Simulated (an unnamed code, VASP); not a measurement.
**Two plane-wave programs on W**

```
W
1.0
     2.75705    0.00000    0.00000
    -0.91902    2.59937    0.00000
     0.00000    0.00000   24.00448
W
5
Direct
  0.50000 0.50000 0.31570
  0.00000 0.00000 0.40602
  0.50000 0.50000 0.50000
  0.00000 0.00000 0.59398
  0.50000 0.50000 0.68430
```

Alike in both runs: functional PBE; k mesh 13 × 13 × 1; occupations gaussian, width 0.1 eV; no spin polarisation.

The unnamed code relaxed the structure, and its values are those at the end. VASP's run is a single point on that final structure, the one shown.

```csv
,VASP,unnamed code
version,VASP 6.6.1,unnamed code
potentials or method,"VASP PAW PBE potentials, release 64 (W_sv)","scalar-relativistic, plane waves, PAW"
plane-wave cutoff (eV),520,420
valence electrons in the cell,70,70
```

The unnamed code gave:

* gap on the k mesh at the Fermi level (eV): none
* rms of the force components (eV/Å): 0.007

Q: Estimate VASP's values.

A: gap on the k mesh at the Fermi level (eV): none; rms of the force components (eV/Å): 0.019.

A gap of «none» marks a metal or a gap that the smearing closes. With one functional, cell and mesh, what is left measures potentials, basis and numerics. The unnamed code's warnings: xc potential rough in thin density.

Neither program's run includes spin-orbit coupling.

Run times:

|  | unnamed code | VASP |
| --- | --- | --- |
| wall time | 62 s | not given |
| run on | 4 threads | 1 core |
| processor | Arm Neoverse V1 | AMD EPYC 9R45 (Zen 5) |
| launch command | `dft run input.yaml --threads 4 --pin off --max-ram 8192MiB --backend cpu --events-out ev --progress --plain --runs-dir out` | `mpirun -np 1 vasp_std > vasp.out` |

Each run was timed once on a shared host, so it is rough. The unnamed code's time covers its whole relaxation, of 5 steps. The unnamed code was a development build. These times show the scale of the cost.
